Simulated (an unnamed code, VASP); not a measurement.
## CuO: VASP beside the unnamed code

```xyz
4
Lattice="2.8602 0.0000 0.0000 0.0388 2.8600 0.0000 0.0174 0.0171 5.1416" Properties=species:S:1:pos:R:3 pbc="T T T"
Cu    0.0194    1.4300    0.0000
Cu    1.4388    0.0086    2.5708
O     2.8688    0.0176    3.8556
O     0.0476    2.8595    1.2860
```

Alike in both runs: task single point; functional PBEsol; k mesh 9 × 9 × 5; occupations fermi-dirac, width 0.05 eV; no spin polarisation.

|  | VASP | unnamed code |
| --- | --- | --- |
| version | VASP 6.6.1 | unnamed code |
| potentials or method | VASP PAW PBE potentials, release 64 (Cu_sv_GW, O_h) | unnamed-code PAW |
| plane-wave cutoff (eV) | 1340 | 420 |
| valence electrons in the cell | 50 | 50 |

|  | VASP | unnamed code | unnamed code less VASP |
| --- | --- | --- | --- |
| gap on the k mesh at the Fermi level (eV) | none | none | - |
| pressure (GPa) | 1.5 | 1.5 | +0.02 |
| traceless stress, the component that is largest in VASP (GPa) | -1.66 | -1.71 | -0.055 |
| rms of the force components (eV/Å) | 0.005 | 0.005 | -0.0003 |

VASP's potentials were made for PBE, not for PBEsol. Atom by atom the forces differ by 0.000 eV/Å (rms over components). A gap of «none» marks a metal or a gap that the smearing closes. The functional is the same, so the differences come from potentials, cutoffs and numerics.

How long it took:

|  | VASP | unnamed code |
| --- | --- | --- |
| wall time | not given | 7.1 s |
| run on | 1 core | 1 thread |
| processor | AMD EPYC 9R45 (Zen 5) | Intel Xeon at 2.3 GHz |
| launch command | `mpirun -np 1 vasp_std > vasp.out` | `dft run input.yaml --threads 1 --pin off --max-ram 3584MiB --backend cpu --events-out ev --progress --plain --runs-dir out` |

Each time is that of a single run on a shared host, so it is rough. A time includes anything else that the run computed. The unnamed code was a development build. These times show the scale of the cost.
